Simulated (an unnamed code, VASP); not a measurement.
## Two plane-wave programs on LaZr

```
La Zr
1.0
     3.43085    0.00000    0.00000
     0.00000    3.43085    0.00000
     0.00000    0.00000    4.85193
La Zr
1 1
Direct
  0.50000 0.50000 0.50000
  0.00000 0.00000 0.00000
```

Alike in both runs: functional PBE; k mesh 5 × 5 × 5; occupations methfessel-paxton of order 1, width 0.0111 eV; no spin polarisation.

The unnamed code relaxed the structure, and its values are those at the end. VASP's run is a single point on that final structure, the one shown.

|  | VASP | unnamed code |
| --- | --- | --- |
| version | VASP 6.6.1 | unnamed code |
| potentials or method | VASP PAW PBE potentials, release 64 (La, Zr_sv) | PAW plane waves |
| plane-wave cutoff (eV) | 500 | 420 |
| valence electrons in the cell | 23 | 23 |

```csv
,VASP,unnamed code,unnamed code less VASP
gap on the k mesh at the Fermi level (eV),none,none,-
pressure (GPa),0.1,0.0,-0.07
```

A gap of «none» marks a metal or a gap that the smearing closes. The functional is the same, so the differences come from potentials, cutoffs and numerics.

The k mesh is coarse, so the values compare programs but aren't converged. Spin-orbit coupling is off throughout.

Time and hardware:

- unnamed code: 27 s of wall time on 1 thread of an Intel Xeon Platinum 8488C (Sapphire Rapids), started by `dft run input.yaml --threads 1 --pin off --max-ram 2560MiB --backend cpu --events-out ev --progress --plain --runs-dir out`.

Each time is that of a single run on a shared host, so it is rough. The unnamed code's time covers its whole relaxation, of 17 steps. The unnamed code was a development build.
